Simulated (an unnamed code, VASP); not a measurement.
# Ta2C: VASP beside the unnamed code

```
Ta C
1.0
     3.09530    0.00000    0.00000
    -1.54765    2.68061    0.00000
     0.00000    0.00000    5.04411
Ta C
2 1
Direct
  0.33333 0.66667 0.25288
  0.66667 0.33333 0.74712
  0.00000 0.00000 0.00000
```

Change from the starting cell: strain +0.000 along x and y, +0.025 along z, atoms carried along.

Alike in both runs: task single point; functional PBEsol; k mesh 18 × 18 × 10; occupations gaussian, width 0.15 eV; no spin polarisation.

```csv
,VASP,unnamed code
version,VASP 6.6.1,unnamed code
potentials or method,"VASP PAW PBE potentials, release 64 (Ta_pv, C)","scalar-relativistic, plane waves, PAW"
plane-wave cutoff (eV),520,420
valence electrons in the cell,26,30
```

```tsv
	VASP	unnamed code	unnamed code less VASP
gap on the k mesh at the Fermi level (eV)	none	none	-
pressure (GPa)	-6.5	-6.9	-0.43
traceless stress, the component that is largest in VASP (GPa)	-5.97	-5.96	+0.012
rms of the force components (eV/Å)	0.112	0.132	+0.0196
```

VASP's potentials were made for PBE, not for PBEsol. Atom by atom the forces differ by 0.020 eV/Å (rms over components). A gap of «none» marks a metal or a gap that the smearing closes. VASP's potentials hold 26 valence electrons a cell and the unnamed code's 30, so a difference there can come from the potentials and not from the codes.

Neither program's run includes spin-orbit coupling.

How long it took:

|  | VASP | unnamed code |
| --- | --- | --- |
| wall time | not given | 1.8 s |
| run on | 1 core | 2 threads |
| processor | Intel Xeon 8259CL | AMD EPYC 9R45 (Zen 5) |
| launch command | `mpirun -np 1 vasp_std > vasp.out` | `dft run input.yaml --threads 2 --pin off --max-ram 5120MiB --backend cpu --events-out ev --progress --plain --runs-dir out` |

Each time is that of a single run on a host shared with other jobs, which can slow it. A time includes anything else that the run computed. The unnamed code was a development build.
